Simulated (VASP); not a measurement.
Ga, 2 atoms in the cell. The structure is cubic, space group Fd-3m (No. 227). The conventional cell has a = 4.666 Å, b = 4.666 Å, c = 4.666 Å, α = 90.00°, β = 90.00°, γ = 90.00°. Ga (site symmetry -43m) has 4 Ga at 2.02 Å within 2.7 Å. This isn't the form of Ga at room conditions, which is orthorhombic.

```yaml
Program: VASP 6.6.1
Task: single point
Functional: revPBE
Potentials_or_basis: VASP PAW PBE potentials, release 64 (Ga_d)
Cutoff: 500 eV
k_mesh: 11 × 11 × 11
Occupations: fermi-dirac, width 0.05 eV
Spin: no spin polarisation
Dipole_correction: no
Further_INCAR_settings: ALGO = Normal; EDIFF = 1e-06; NBANDS = 20
```

Potentials or basis: VASP PAW PBE potentials, release 64 (Ga_d).

Launch:

```bash
$ cat potpaw_PBE.64/Ga_d/POTCAR > POTCAR
$ mpirun -np 1 vasp_std > vasp.out
```

Hardware: 1 thread of Intel Xeon 8481C, on a shared host.

Task: Estimate the wall time of this run.

Result: Wall time 10 s on 1 thread of Intel Xeon 8481C (shared host), peak memory 0.15 GiB. Counts: scf iterations 12, k points 56.
